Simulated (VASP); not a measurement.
Be2Ag, 6 atoms in the cell. Symmetry: Fd-3m, No. 227, cubic system. The conventional cell has a = 6.287 Å, b = 6.287 Å, c = 6.287 Å, α = 90.00°, β = 90.00°, γ = 90.00°. Within 2.9 Å of Be (site symmetry -3m) lie 6 Be at 2.22 Å and 6 Ag at 2.61 Å. Within 3.4 Å of Ag (site symmetry -43m) lie 12 Be at 2.61 Å and 4 Ag at 2.72 Å. 

| Property | Result |
| --- | --- |
| Program | VASP 6.6.1 |
| Task | relaxation of cell and atoms |
| Functional | r2SCAN |
| Potentials or basis | VASP PAW PBE potentials, release 64 (Be, Ag) |
| Cutoff | 600 eV |
| k mesh | 9 × 9 × 9 |
| Occupations | fermi-dirac, width 0.1 eV |
| Spin | no spin polarisation |
| Dipole correction | no |
| Further INCAR settings | ALGO = Normal; EDIFF = 1e-07; IBRION = 2; EDIFFG = -0.01; NSW = 80; ISIF = 3 |

Potentials or basis: VASP PAW PBE potentials, release 64 (Be, Ag).

The run is started by

```bash
$ cat potpaw_PBE.64/Be/POTCAR potpaw_PBE.64/Ag/POTCAR > POTCAR
$ cp INCAR.step1 INCAR
$ mpirun -np 1 vasp_std > vasp.out
$ cp INCAR.step2 INCAR
$ mpirun -np 1 vasp_std > vasp.out
```

Hardware: 1 thread of Intel(R) Xeon(R) 6975P-C (Granite Rapids) (shared host).

**Question.** How long does it take, and how much memory?

**Answer.** Run time: 9.1 min on 1 thread of Intel(R) Xeon(R) 6975P-C (Granite Rapids), on a shared host, peak memory 0.26 GiB. Counts: k points 35, ion steps 3.
